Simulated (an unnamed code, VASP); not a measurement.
Two plane-wave programs on AlNi3

```
Al Ni
1.0
     0.00000    2.79841    2.79841
     2.79841    0.00000    2.79841
     2.79841    2.79841    0.00000
Al Ni
1 3
Direct
  0.50610 0.49390 0.49390
  0.25530 0.24470 0.24470
  0.98660 0.01340 0.01340
  0.75530 0.74470 0.74470
```

Change from the starting cell: mode 7 (244.2 1/cm) frozen in, largest displacement +0.075 Å.

Alike in both runs: task single point; functional PBEsol; k mesh 14 × 14 × 14; occupations gaussian, width 0.15 eV; no spin polarisation.

|  | VASP | unnamed code |
| --- | --- | --- |
| version | VASP 6.6.1 | unnamed code |
| potentials or method | VASP PAW PBE potentials, release 64 (Al, Ni) | scalar-relativistic, plane waves, PAW |
| plane-wave cutoff (eV) | 520 | 420 |
| valence electrons in the cell | 33 | 57 |

```csv
,VASP,unnamed code,unnamed code less VASP
gap on the k mesh at the Fermi level (eV),none,none,-
pressure (GPa),0.8,0.7,-0.07
"traceless stress, the component that is largest in VASP (GPa)",-0.18,-0.19,-0.005
rms of the force components (eV/Å),0.325,0.328,+0.0024
```

VASP's potentials were made for PBE, not for PBEsol. Atom by atom the forces differ by 0.002 eV/Å (rms over components). A gap of «none» marks a metal or a gap that the smearing closes. The functional is the same, so the differences come from potentials, cutoffs and numerics. VASP's potentials hold 33 valence electrons a cell and the unnamed code's 57, so a difference there can come from the potentials and not from the codes.

Cost of the runs:

- unnamed code: 16 s of wall time on 2 threads of an Intel Xeon Platinum 8488C (Sapphire Rapids), started by `dft run input.yaml --threads 2 --pin off --max-ram 5120MiB --backend cpu --events-out ev --progress --plain --runs-dir out`.

Each run was timed once on a host shared with other jobs, which can slow it. A run may also have computed things that aren't shown. The unnamed code was a development build.
